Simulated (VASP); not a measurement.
A run of VASP 6.6.1 is set up as follows.

The input INCAR:

```
SYSTEM = WS2
PREC     = Accurate       ! precision mode
ENCUT    = 400            ! plane-wave cutoff, eV
EDIFF    = 1E-6           ! SCF threshold, eV
ISMEAR   = 0              ! smearing method
SIGMA    = 0.04           ! smearing width, eV
LREAL    = .False.        ! projectors in reciprocal space
LASPH    = .True.         ! aspherical terms in the spheres
NELM     = 120            ! most SCF steps
ALGO     = Normal         ! electronic algorithm
ISIF     = 2              ! what is computed and relaxed
LWAVE    = .False.        ! write WAVECAR
LCHARG   = .False.        ! write CHGCAR
LDIPOL   = .True.       
IDIPOL   = 3            
DIPOL    = 0.5 0.5 0.657
GGA      = PS             ! functional
IVDW     = 13             ! dispersion correction
NBANDS   = 49             ! bands
GGA_COMPAT= .False.      
NELMDL   = -8
```

KPOINTS

```
Automatic mesh
0
Gamma
  12 12 1
  0 0 0
```

File POSCAR:

```
WS2
1.0
    0.0000000285      5.4225969187      0.0000000000
   -4.6961067004     -2.7112984347      0.0000000000
    0.0000000000      0.0000000000     26.7196930852
S W
6 3
Direct
    0.1666666667      0.3333333333      0.5969557702
    0.8333333333      0.6666666667      0.5968386974
    0.5000000000      0.0000000000      0.5993437557
    0.1666666667      0.3333333333      0.7161165589
    0.8333333333      0.6666666667      0.7160582016
    0.5000000000      0.0000000000      0.7158393363
    0.4998446919      0.6652983842      0.6573347176
    0.1654536923      0.0001553081      0.6573347176
    0.8347016158      0.3345463077      0.6573347176
```

Potentials or basis: VASP PAW PBE potentials, release 64 (S, W_sv).

Run with:

```console
$ cat potpaw_PBE.64/S/POTCAR potpaw_PBE.64/W_sv/POTCAR > POTCAR
$ mpirun -np 1 vasp_std > vasp.out
```

Task: Estimate the largest force.

Result: 0.693 eV/Å.

Task: Predict the dispersion energy per atom.

Result: -0.175 eV.

Task: What does it give for the band gap on the k mesh?

Result: 1.95 eV.

Forces on the atoms (eV/Å):
```
S    0.000  0.000  0.639
S    0.000  0.000  0.693
S    0.000  0.000 -0.187
S    0.000  0.000  0.010
S    0.000  0.000  0.014
S    0.000  0.000  0.078
W    0.080  0.070 -0.416
W    0.021 -0.104 -0.416
W   -0.101  0.034 -0.416
```

Caveat: the PAW data sets were made with another functional, which shifts forces and pressure a little; spin-orbit coupling is left out, which moves the levels of the heavy elements.

The PBEsol+D4 single point behind this (9 atoms in its input) took 20 min on one MPI rank of Intel Xeon 8259CL. The host was shared with other jobs.
